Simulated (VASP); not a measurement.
Write the native input for VASP 6.6.1 that does the following.

- Task: single point
- Functional: r2SCAN
- Potentials or basis: VASP PAW PBE potentials, release 64 (Zn, Se)
- Cutoff: 550 eV
- k mesh: 4 × 4 × 4
- Occupations: gaussian, width 0.01 eV
- Spin: no spin polarisation
- Dipole correction: no
- Further INCAR settings: ALGO = Normal; EDIFF = 1e-06; NBANDS = 16

The system is ZnSe.

```xyz
2
Lattice="0.0000 2.8324 2.8324 2.8324 0.0000 2.8324 2.8324 2.8324 0.0000" Properties=species:S:1:pos:R:3 pbc="T T T"
Zn    0.0000    0.0000    0.0000
Se    1.4162    1.4162    1.4162
```

One way to write it, as run:

POSCAR

```
ZnSe
1.0
    0.0000000000      2.8324246788      2.8324246788
    2.8324246788      0.0000000000      2.8324246788
    2.8324246788      2.8324246788      0.0000000000
Zn Se
1 1
Direct
    0.0000000000      0.0000000000      0.0000000000
    0.2500000000      0.2500000000      0.2500000000
```

INCAR.step1

```
  PREC = Accurate
  ENCUT = 550
  ISMEAR = 0
  SIGMA = 0.01
  LREAL = F
  LASPH = T
  NELM = 120
  NBANDS = 16
  GGA = PE
  ALGO = Normal
  EDIFF = 1E-5
  LWAVE = T
  LCHARG = F
  GGA_COMPAT = F
```

INCAR.step2

```
  PREC = Accurate
  ENCUT = 550
  EDIFF = 1E-6
  ISMEAR = 0
  SIGMA = 0.01
  LREAL = F
  LASPH = T
  NELM = 120
  ALGO = Normal
  ISIF = 2
  LWAVE = F
  LCHARG = F
  METAGGA = R2SCAN
  LMIXTAU = T
  NBANDS = 16
  ISTART = 1
  GGA_COMPAT = F
```

KPOINTS

```
Automatic mesh
0
Gamma
  4 4 4
```

Potentials or basis: VASP PAW PBE potentials, release 64 (Zn, Se).

The run is started by

```bash
$ cat potpaw_PBE.64/Zn/POTCAR potpaw_PBE.64/Se/POTCAR > POTCAR
$ cp INCAR.step1 INCAR
$ mpirun -np 1 vasp_std > vasp.out
$ cp INCAR.step2 INCAR
$ mpirun -np 1 vasp_std > vasp.out
```

It gave:

The pressure is 0.4 GPa. The band gap on the k mesh is 1.86 eV.

Caveat: the k points lie up to 0.48 Å⁻¹ apart; the PAW data sets were made with another functional, which shifts forces and pressure a little.

Run time: 34 s on 1 thread of Intel(R) Xeon(R) Platinum 8259CL CPU @ 2.50GHz (Skylake/Cascade Lake) (shared host), peak memory 0.19 GiB.
